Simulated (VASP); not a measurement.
Input of a VASP 6.6.1 run:

Contents of INCAR:

```
SYSTEM = KBr
  ALGO = Normal
  EDIFF = 1E-6
  ENCUT = 520
  ISIF = 2
  ISMEAR = 0
  LASPH = .TRUE.
  LCHARG = .FALSE.
  LREAL = .FALSE.
  LWAVE = .FALSE.
  NBANDS = 24
  NELM = 60
  PREC = Accurate
  SIGMA = 0.05
```

KPOINTS

```
k-points
0
G
  6 6 4
  0 0 0
```

File POSCAR:

```
KBr
1.0
    3.7982230815      0.0000000000      0.0000000000
    0.0000000000      3.7982230815      0.0000000000
    0.0000000000      0.0000000000      7.5964461630
K Br
2 2
Direct
    0.0000000000      0.0000000000      0.0000000000
    0.0000000000      0.0000000000      0.5000000000
    0.4709139306      0.5000000000      0.2500000000
    0.5290860694      0.5000000000      0.7500000000
```

Potentials or basis: VASP PAW LDA potentials, release 64 (K_sv, Br).

Command:

```console
$ cat potpaw_LDA.64/K_sv/POTCAR potpaw_LDA.64/Br/POTCAR > POTCAR
$ mpirun -np 1 vasp_std > vasp.out
```

**Question.** What does it give for the band gap on the k mesh?

**Answer.** 4.14 eV.

**Question.** Predict the largest force.

**Answer.** 0.131 eV/Å.

**Question.** Predict the pressure.

**Answer.** 0.8 GPa.

Forces on the atoms (eV/Å):
```
K    0.000  0.000  0.000
K    0.000  0.000  0.000
Br   0.131  0.000  0.000
Br  -0.131  0.000  0.000
```

Caveat: the cell differs from its parent crystal (atoms displaced along a vibrational mode, the cell strained). A k mesh can miss the band edges.

Run time: the LDA single point behind this (4 atoms in its input) took 3.1 min on one MPI rank of Intel Xeon 8259CL. The host was shared with other jobs, which can slow a run.
